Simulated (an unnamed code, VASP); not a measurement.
# One calculation of Be2SbP3, two programs

```xyz
6
Lattice="3.6209 0.0252 0.0313 1.7204 5.1615 0.0588 1.4016 1.1611 5.7722" Properties=species:S:1:pos:R:3 pbc="T T T"
Be    3.2933    3.7444    0.4859
Be    3.5331    3.0655    5.1012
Sb    1.4958    2.0230    3.4028
P     5.1938    4.7500    1.3589
P     2.8310    5.0806    4.8874
P     3.9813    1.6258    0.5712
```

Change from the starting cell: the structure that the rattled cell fell into.

Alike in both runs: functional PBE; k mesh 6 × 4 × 4; occupations gaussian, width 0.1 eV; no spin polarisation.

The unnamed code relaxed the structure, and its values are those at the end. VASP's run is a single point on that final structure, the one shown.

|  | VASP | unnamed code |
| --- | --- | --- |
| version | VASP 6.6.1 | unnamed code |
| potentials or method | VASP PAW PBE potentials, release 64 (Be, Sb, P) | scalar-relativistic, plane waves, PAW |
| plane-wave cutoff (eV) | 520 | 420 |
| valence electrons in the cell | 24 | 34 |

VASP gave:

| Property | Result |
| --- | --- |
| gap on the k mesh at the Fermi level (eV) | none |
| pressure (GPa) | -0.1 |
| rms of the force components (eV/Å) | 0.029 |

Estimate the unnamed code's values.

gap on the k mesh at the Fermi level (eV): none; pressure (GPa): 0.0; rms of the force components (eV/Å): 0.017.

A gap of «none» marks a metal or a gap that the smearing closes. VASP's potentials hold 24 valence electrons a cell and the unnamed code's 34, so a difference there can come from the potentials and not from the codes.

Neither program's run includes spin-orbit coupling.

Run times:

- unnamed code: 24 s of wall time on 1 thread of an Intel Xeon 6975P-C (Granite Rapids), started by `dft run input.yaml --threads 1 --pin off --max-ram 2560MiB --backend cpu --events-out ev --progress --plain --runs-dir out`.

Each time is that of a single run on a shared host, so it is rough. The unnamed code's time covers its whole relaxation, of 4 steps. The unnamed code was a development build.
